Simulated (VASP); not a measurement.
The system is VO2.

```
V O
1.0
     4.50720    0.00000    0.00000
     0.00000    4.50720    0.00000
     0.00000    0.00000    3.04445
V O
2 4
Direct
  0.50000 0.50000 0.50000
  0.00000 0.00000 0.00000
  0.20036 0.79964 0.50000
  0.79964 0.20036 0.50000
  0.70036 0.70036 0.00000
  0.29964 0.29964 0.00000
```

Base run:

| Property | Result |
| --- | --- |
| Program | VASP 6.6.1 |
| Functional | RPBE |
| Potentials or basis | VASP PAW PBE potentials, release 64 (V_sv, O) |
| Cutoff | 600 eV |
| k mesh | 6 × 6 × 9 |
| Occupations | fermi-dirac, width 0.05 eV |
| Spin | collinear spin, ferromagnetic start |
| Starting moments | [2.0, 2.0, 0.0, 0.0, 0.0, 0.0] μB |

Its results: band gap on the k mesh zero (filled and empty bands overlap); pressure -3.1 GPa; net moment 2.00 μB per cell; site moments V +1.10; O -0.08 μB; largest force 0.219 eV/Å.

**Question.** The run is repeated on the same cell with these changes: functional from RPBE to PBE; hubbard terms from none to V d U = 1.0 eV. What comes out?

**Answer.** Band gap on the k mesh zero (filled and empty bands overlap); pressure -4.6 GPa; net moment 2.00 μB per cell; site moments V +1.07; O -0.06 μB; largest force 0.045 eV/Å.

Several settings changed at once.

Caveats: the stress differs along the axes, from -14 to 3 GPa (at least some runs); the PAW data sets were made with another functional, which shifts forces and pressure a little (at least some runs); semilocal functionals often make such compounds metallic where correlation or magnetic order opens a gap, which also shifts bond lengths (at least some runs); the cell stands under tension (at least some runs).

Wall time of the runs with 6 atoms in the input: PBE+U single point, 8.4 min; RPBE single point, 9.7 min. They ran on one MPI rank of virtual AMD Turin. Launch command: `mpirun -np 1 vasp_std > vasp.out`. The times give a sense of scale, and aren't a controlled comparison. The hosts were shared, so the times are rough.
